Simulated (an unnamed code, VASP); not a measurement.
BaTiO3 in VASP and in the unnamed code

The input INCAR:

```
SYSTEM = BaTiO3
  ALGO = Normal
  EDIFF = 1E-6
  ENCUT = 600
  GGA = PE
  GGA_COMPAT = .FALSE.
  ISIF = 2
  ISMEAR = 0
  IVDW = 12
  LASPH = .TRUE.
  LCHARG = .FALSE.
  LREAL = .FALSE.
  LWAVE = .FALSE.
  NBANDS = 28
  NELM = 120
  PREC = Accurate
  SIGMA = 0.1
```

KPOINTS

```
k-points
0
G
  4 4 4
  0 0 0
```

POSCAR

```
BaTiO3
1.0
    3.9833338700      0.0000000000      0.0000000000
    0.0000000000      2.8625951100      2.8753395300
    0.0000000000     -2.8625951100      2.8753395300
Ba Ti O
1 1 3
Direct
    0.0000000000      0.0034138500      0.0034138500
    0.5000000000      0.5185038200      0.5185038200
    0.5000000000      0.9784256700      0.4913519000
    0.5000000000      0.4913519000      0.9784256700
    0.0000000000      0.4882047600      0.4882047600
```

Input for the unnamed code:

```yaml
crystal:
  lattice:
    - [3.98333387, 0.0, 0.0]
    - [0.0, 2.86259511, 2.87533953]
    - [0.0, -2.86259511, 2.87533953]
  atoms:
    - { symbol: Ba, position: [0.0, 0.00341385, 0.00341385] }
    - { symbol: Ti, position: [0.5, 0.51850382, 0.51850382] }
    - { symbol: O, position: [0.5, 0.97842567, 0.4913519] }
    - { symbol: O, position: [0.5, 0.4913519, 0.97842567] }
    - { symbol: O, position: [0.0, 0.48820476, 0.48820476] }
basis:
  ecutwfc: 420
kpoints:
  mp_grid: { grid: [4, 4, 4] }
hamiltonian:
  xc: pbe
  dispersion: d3bj
  pseudopotentials: { kind: paw, paw: { folder: soft_1 } }
scf:
  occupations: { method: gaussian, width: 0.1 }
output:
  forces: true
  stress: true
  eigenvalues: true
```

Alike in both runs: task single point; functional PBE; dispersion D3(BJ); k mesh 4 × 4 × 4; occupations gaussian, width 0.1 eV; no spin polarisation.

```csv
,VASP,unnamed code
version,VASP 6.6.1,unnamed code
potentials or method,"VASP PAW PBE potentials, release 64 (Ba_sv, Ti_sv, O)","scalar-relativistic, plane waves, PAW"
plane-wave cutoff (eV),600,420
valence electrons in the cell,40,40
```

VASP gave:

| Item | Value |
| --- | --- |
| gap on the k mesh at the Fermi level (eV) | 2.15 |
| least direct gap on the mesh (eV) | 2.57 |
| pressure (GPa) | -0.3 |
| traceless stress, the component that is largest in VASP (GPa) | -0.12 |
| rms of the force components (eV/Å) | 0.043 |

Estimate the unnamed code's values.

gap on the k mesh at the Fermi level (eV): 2.20; least direct gap on the mesh (eV): 2.58; pressure (GPa): -1.8; traceless stress, the component that is largest in VASP (GPa): -0.12; rms of the force components (eV/Å): 0.065.

Atom by atom the forces differ by 0.028 eV/Å (rms over components).

Neither program's run includes spin-orbit coupling.

Cost of the runs:

- unnamed code: 1.4 s of wall time on 4 threads of an Intel Xeon Platinum 8259CL (Skylake/Cascade Lake), started by `dft run input.yaml --threads 4 --pin off --max-ram 10240MiB --backend cpu --events-out ev --progress --plain --runs-dir out`.

Each run was timed once on a shared host, so it is rough. A run may also have computed things that aren't shown. The unnamed code was a development build. These times show the scale of the cost.
